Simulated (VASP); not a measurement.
# Zr3SiO8 (P-4m2) in VASP: further runs, part 2 of 2

VASP 6.6.1. Earlier steps stand in the parts before.

## 3. Single point, PBE

Contents of INCAR:

```
SYSTEM = Zr3SiO8
PREC = Accurate
ENCUT = 520
EDIFF = 1E-6
ISMEAR = 0
SIGMA = 0.02
LREAL = .FALSE.
LASPH = .TRUE.
NELM = 100
ALGO = Normal
ISIF = 2
LWAVE = .FALSE.
LCHARG = .FALSE.
GGA = PE
NBANDS = 56
```

Contents of KPOINTS:

```
Automatic mesh
0
G
  4 4 4
  0 0 0
```

Contents of POSCAR:

```
Zr3SiO8
1.0
    6.1127082401      0.0000000000      0.0000000000
    0.0000000000      6.1127082401      0.0000000000
    0.0000000000      0.0000000000      8.7322477439
Zr Si O
3 1 8
Direct
    0.5000000000      0.0000000000      0.2778983734
    0.0000000000      0.5000000000      0.7221016266
    0.5000000000      0.5000000000      0.0000000000
    0.0000000000      0.0000000000      0.5000000000
    0.0000000000      0.7766374607      0.6046498115
    0.5000000000      0.2478812356      0.1381697641
    0.0000000000      0.2233625393      0.6046498115
    0.5000000000      0.7521187644      0.1381697641
    0.2233625393      0.0000000000      0.3953501885
    0.7521187644      0.5000000000      0.8618302359
    0.7766374607      0.0000000000      0.3953501885
    0.2478812356      0.5000000000      0.8618302359
```

Potentials or basis: VASP PAW PBE potentials, release 64 (Zr_sv, Si, O).

Command:

```bash
cat potpaw_PBE.64/Zr_sv/POTCAR potpaw_PBE.64/Si/POTCAR potpaw_PBE.64/O/POTCAR > POTCAR
mpirun -np 1 vasp_std > vasp.out
```

OUTCAR:

```text
SYSTEM = Zr3SiO8
   PREC = Accurate
   ENCUT = 520
   EDIFF = 1E-6
   ISMEAR = 0
   LREAL = .FALSE.
   LASPH = .TRUE.
   NELM = 100
   ISIF = 2
   GGA = PE

 ion  position               nearest neighbor table
   1  0.500  0.000  0.278-   6 1.95   8 1.95   9 1.98  11 1.98
   2  0.000  0.500  0.722-  10 1.95  12 1.95   5 1.98   7 1.98
   3  0.500  0.500  0.000-   6 1.96   8 1.96  10 1.96  12 1.96
   4  0.000  0.000  0.500-   5 1.64   7 1.64   9 1.64  11 1.64
   5  0.000  0.777  0.605-   4 1.64   2 1.98
   6  0.500  0.248  0.138-   1 1.95   3 1.96
   7  0.000  0.223  0.605-   4 1.64   2 1.98
   8  0.500  0.752  0.138-   1 1.95   3 1.96
   9  0.223  0.000  0.395-   4 1.64   1 1.98
  10  0.752  0.500  0.862-   2 1.95   3 1.96
  11  0.777  0.000  0.395-   4 1.64   1 1.98
  12  0.248  0.500  0.862-   2 1.95   3 1.96

  LATTYP: Found a simple tetragonal cell.
 ALAT       =     6.1127082401
 C/A-ratio  =     1.4285399206

  Lattice vectors:

 A1 = (   6.1127082401,   0.0000000000,   0.0000000000)
 A2 = (   0.0000000000,   6.1127082401,   0.0000000000)
 A3 = (   0.0000000000,   0.0000000000,   8.7322477439)

Analysis of symmetry for initial positions (statically):
=====================================================================
 Subroutine PRICEL returns:
 Original cell was already a primitive cell.

 Routine SETGRP: Setting up the symmetry group for a
 simple tetragonal supercell.

 Subroutine GETGRP returns: Found  8 space group operations
 (whereof  8 operations were pure point group operations)
 out of a pool of 16 trial point group operations.

The static configuration has the point symmetry D_2d.

Analysis of symmetry for dynamics (positions and initial velocities):
=====================================================================
 Subroutine PRICEL returns:
 Original cell was already a primitive cell.

 Routine SETGRP: Setting up the symmetry group for a
 simple tetragonal supercell.

[... 146 lines left out ...]
   LEPSILON=     F    determine dielectric tensor
   LRPA    =     F    only Hartree local field effects (RPA)
 non-spin polarized calculation
 Gauss-broadening in eV      SIGMA  =   0.02
  energy-cutoff  :      520.00
  volume of cell :      326.28
 maximum number of plane-waves:      8812
 NGX is ok and might be reduce to    48
   NGX = 23   NGY = 23   NGZ = 33

 number of electron      88.0000013 magnetization

 Free energy of the ion-electron system (eV)
  ---------------------------------------------------
  ext. energy  EPLUGINS =         0.00000000
  ---------------------------------------------------
  free energy    TOTEN  =      -107.97479731 eV

  energy without entropy =     -107.97479731  energy(sigma->0) =     -107.97479731

 E-fermi :  -1.7715     XC(G=0):  -6.3383

 val. band max:       -1.9418034321   @ k =   0.0000   0.0000   0.0000
 cond. band min:       2.5872759211   @ k =   0.0000   0.0000   0.0000
 fundamental gap:      4.5290793532
 Fermi energy:        -1.7714663775

 k-point     1 :       0.0000    0.0000    0.0000
  band No.  band energies     occupation
      1     -48.7366      2.00000
      2     -48.7363      2.00000
      3     -48.6100      2.00000
      4     -27.2184      2.00000
      5     -27.2184      2.00000
      6     -27.1942      2.00000
[... 1051 lines left out ...]
     55       5.0637      0.00000
     56       5.3170      0.00000

------------------------ aborting loop because EDIFF is reached ----------------------------------------

  FORCE on cell =-STRESS in cart. coord.  units (eV):
  Direction    XX          YY          ZZ          XY          YZ          ZX
  --------------------------------------------------------------------------------------
  -------------------------------------------------------------------------------------
  Total        0.2891286      0.2891286      0.4050236      0.0000000      0.0000000      0.0000000
  in kB        1.4197380      1.4197380      1.9888292      0.0000000      0.0000000      0.0000000
  external PRESSURE =       1.6094350 kB  Pullay stress =       0.0000000 kB

 VOLUME and BASIS-vectors are now :
 -----------------------------------------------------------------------------
  energy-cutoff  :      520.00
  volume of cell :      326.28
      direct lattice vectors                 reciprocal lattice vectors
     6.112708240  0.000000000  0.000000000     0.163593609  0.000000000  0.000000000
     0.000000000  6.112708240  0.000000000     0.000000000  0.163593609  0.000000000
     0.000000000  0.000000000  8.732247744     0.000000000  0.000000000  0.114518052

 POSITION                                       TOTAL-FORCE (eV/Angst)
 -----------------------------------------------------------------------------------
      3.05635      0.00000      2.42668         0.000000      0.000000      0.036618
      0.00000      3.05635      6.30557         0.000000      0.000000     -0.036618
      3.05635      3.05635      0.00000         0.000000      0.000000      0.000000
      0.00000      0.00000      4.36612         0.000000      0.000000      0.000000
      0.00000      4.74736      5.27995         0.000000     -0.004577      0.008746
      3.05635      1.51523      1.20653         0.000000      0.003600     -0.004809
      0.00000      1.36535      5.27995         0.000000      0.004577      0.008746
      3.05635      4.59748      1.20653         0.000000     -0.003600     -0.004809
      1.36535      0.00000      3.45230         0.004577      0.000000     -0.008746
      4.59748      3.05635      7.52572        -0.003600      0.000000      0.004809
      4.74736      0.00000      3.45230        -0.004577      0.000000     -0.008746
      1.51523      3.05635      7.52572         0.003600      0.000000      0.004809
 -----------------------------------------------------------------------------------
    total drift:                                0.000000     -0.000000     -0.000000

  FREE ENERGIE OF THE ION-ELECTRON SYSTEM (eV)
  ---------------------------------------------------
  free  energy   TOTEN  =      -107.9747973101 eV

  energy  without entropy=     -107.9747973101  energy(sigma->0) =     -107.97479731
```

OSZICAR:

```text
N       E                     dE             d eps       ncg     rms          rms(c)
DAV:   1     0.847630376787E+03    0.84763E+03   -0.44092E+04  2136   0.140E+03
DAV:   2    -0.416881602959E+02   -0.88932E+03   -0.86723E+03  2696   0.377E+02
DAV:   3    -0.126163339231E+03   -0.84475E+02   -0.84144E+02  2584   0.117E+02
DAV:   4    -0.131750803137E+03   -0.55875E+01   -0.55786E+01  3568   0.242E+01
DAV:   5    -0.131955933920E+03   -0.20513E+00   -0.20511E+00  2904   0.386E+00    0.554E+01
DAV:   6    -0.107794199612E+03    0.24162E+02   -0.13323E+02  2512   0.523E+01    0.218E+01
DAV:   7    -0.107978493985E+03   -0.18429E+00   -0.10584E+01  2816   0.145E+01    0.138E+01
DAV:   8    -0.107961018042E+03    0.17476E-01   -0.81385E-01  2792   0.465E+00    0.140E+00
DAV:   9    -0.107959640134E+03    0.13779E-02   -0.16557E-01  2768   0.176E+00    0.965E-01
DAV:  10    -0.107968261175E+03   -0.86210E-02   -0.22034E-02  2392   0.816E-01    0.434E-01
DAV:  11    -0.107973409561E+03   -0.51484E-02   -0.53300E-03  2600   0.332E-01    0.112E-01
DAV:  12    -0.107974935353E+03   -0.15258E-02   -0.12574E-03  2368   0.170E-01    0.832E-02
DAV:  13    -0.107974831932E+03    0.10342E-03   -0.75952E-04  2344   0.151E-01    0.508E-02
DAV:  14    -0.107974812371E+03    0.19560E-04   -0.90587E-05  2632   0.505E-02    0.148E-02
DAV:  15    -0.107974802790E+03    0.95816E-05   -0.80923E-06  2176   0.154E-02    0.158E-02
DAV:  16    -0.107974797422E+03    0.53677E-05   -0.57677E-06  2080   0.127E-02    0.317E-03
DAV:  17    -0.107974797310E+03    0.11212E-06   -0.55451E-07  1824   0.456E-03
   1 F= -.10797480E+03 E0= -.10797480E+03  d E =-.110927E-34
```

Run time: 17 min. Hardware: 1 thread of Oxide Virtual Turin-like, shared host; peak memory 0.5 GiB.

What came out:

| Item | Value |
| --- | --- |
| Free energy | -107.9748 eV |
| Pressure | 0.2 GPa |
| Largest force | 0.037 eV/Å |
| Band gap on the k mesh | 4.53 eV |

Forces on the atoms (eV/Å):
```
Zr   0.000  0.000  0.037
Zr   0.000  0.000 -0.037
Zr   0.000  0.000  0.000
Si   0.000  0.000  0.000
O    0.000 -0.005  0.009
O    0.000  0.004 -0.005
O    0.000  0.005  0.009
O    0.000 -0.004 -0.005
O    0.005  0.000 -0.009
O   -0.004  0.000  0.005
O   -0.005  0.000 -0.009
O    0.004  0.000  0.005
```

Levels at points of the mesh, in eV from the valence-band top:
```tsv
k point	band 41	band 42	band 43	band 44	band 45	band 46	band 47	band 48
(0.00, 0.00, 0.00)	-0.32	-0.04	0.00	0.00	4.53	4.85	4.93	5.31
(0.50, 0.00, 0.00)	-0.39	-0.29	-0.19	-0.15	4.92	5.18	5.74	5.82
(0.50, 0.50, 0.00)	-0.72	-0.24	-0.24	-0.02	5.42	5.49	5.49	5.88
(0.00, 0.00, 0.50)	-0.28	-0.28	-0.08	-0.08	4.68	5.12	5.27	5.29
(0.50, 0.00, 0.50)	-0.35	-0.28	-0.02	-0.01	4.97	5.19	5.71	5.83
(0.50, 0.50, 0.50)	-0.66	-0.44	-0.44	-0.10	5.46	5.75	5.75	6.04
```

## 4. Single point, PBE

Contents of INCAR:

```
PREC     = Accurate       # precision mode
ENCUT    = 520            # plane-wave cutoff, eV
EDIFF    = 1E-7           # SCF threshold, eV
ISMEAR   = 0              # smearing method
SIGMA    = 0.02           # smearing width, eV
LREAL    = False          # projectors in reciprocal space
LASPH    = True           # aspherical terms in the spheres
NELM     = 100            # most SCF steps
ALGO     = Normal         # electronic algorithm
ISIF     = 2              # what is computed and relaxed
LWAVE    = False          # write WAVECAR
LCHARG   = False          # write CHGCAR
GGA      = PE             # functional
NBANDS   = 56             # bands
```

Contents of KPOINTS:

```
regular mesh
0
Gamma
  4 4 4
```

POSCAR is that of step 3.

Command:

```bash
cat potpaw_PBE.64/Zr_sv/POTCAR potpaw_PBE.64/Si/POTCAR potpaw_PBE.64/O/POTCAR > POTCAR
mpirun -np 1 vasp_std > vasp.out
```

Run time: 20 min. Hardware: 1 thread of Oxide Virtual Turin-like, shared host; peak memory 0.5 GiB.

It converged, with:

* Free energy: -107.9748 eV
* Pressure: 0.2 GPa
* Largest force: 0.037 eV/Å
* Band gap on the k mesh: 4.53 eV

Forces in eV/Å, atoms in the order of the input:
```
Zr   0.000  0.000  0.037
Zr   0.000  0.000 -0.037
Zr   0.000  0.000  0.000
Si   0.000  0.000  0.000
O    0.000 -0.005  0.009
O    0.000  0.004 -0.005
O    0.000  0.005  0.009
O    0.000 -0.004 -0.005
O    0.005  0.000 -0.009
O   -0.004  0.000  0.005
O   -0.005  0.000 -0.009
O    0.004  0.000  0.005
```

Levels at points of the mesh, in eV from the valence-band top:
| k point | band 42 | band 43 | band 44 | band 45 | band 46 | band 47 |
| --- | --- | --- | --- | --- | --- | --- |
| (0.00, 0.00, 0.00) | -0.04 | 0.00 | 0.00 | 4.53 | 4.85 | 4.93 |
| (0.50, 0.00, 0.00) | -0.29 | -0.19 | -0.15 | 4.92 | 5.18 | 5.74 |
| (0.50, 0.50, 0.00) | -0.24 | -0.24 | -0.02 | 5.42 | 5.49 | 5.49 |
| (0.00, 0.00, 0.50) | -0.28 | -0.08 | -0.08 | 4.68 | 5.12 | 5.27 |
| (0.50, 0.00, 0.50) | -0.28 | -0.02 | -0.01 | 4.97 | 5.19 | 5.71 |
| (0.50, 0.50, 0.50) | -0.44 | -0.44 | -0.10 | 5.46 | 5.75 | 5.75 |

A k mesh can miss the band edges.
